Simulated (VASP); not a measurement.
A run of VASP 6.6.1 is set up as follows.

The input INCAR:

```
PREC = Accurate ; ENCUT = 600
EDIFF = 1E-6 ; ISMEAR = 0
SIGMA = 0.2 ; LREAL = F
LASPH = T ; NELM = 120
ALGO = Normal ; ISIF = 2
LWAVE = F ; LCHARG = F
GGA = PE ; NBANDS = 35
GGA_COMPAT = F
```

Contents of KPOINTS:

```
regular mesh
0
Gamma
  3 3 4
```

The input POSCAR:

```
Be3ZnSe
1.0
    5.6677856492      0.0000000029      0.0000000000
   -2.8338928271      4.9084463539      0.0000000000
    0.0000000000      0.0000000000      4.8444298670
Be Zn Se
6 2 2
Direct
    0.2058710545      0.4117421091      0.2500000000
    0.7941289455      0.5882578909      0.7500000000
    0.5882578909      0.7941289455      0.2500000000
    0.4117421091      0.2058710545      0.7500000000
    0.2058710545      0.7941289455      0.2500000000
    0.7941289455      0.2058710545      0.7500000000
    0.0000000000      0.0000000000      0.0000000000
    0.0000000000      0.0000000000      0.5000000000
    0.3333333333      0.6666666667      0.7500000000
    0.6666666667      0.3333333333      0.2500000000
```

Potentials or basis: VASP PAW PBE potentials, release 64 (Be, Zn, Se).

The run is started by

```sh
$ cat potpaw_PBE.64/Be/POTCAR potpaw_PBE.64/Zn/POTCAR potpaw_PBE.64/Se/POTCAR > POTCAR
$ mpirun -np 1 vasp_std > vasp.out
```

(1) Estimate the band gap on the k mesh.

(2) Estimate the pressure.

Results:

(1) zero (bands 24 and 25 overlap by 1.75 eV).

(2) 0.2 GPa.

Caveat: the k points lie up to 0.43 Å⁻¹ apart, too coarse for converged energies and pressures of a metal.

Run time: the PBE single point behind this (10 atoms in its input) took 68 s of wall time on one MPI rank of Intel Xeon 8481C. The host was shared, so the time is rough.
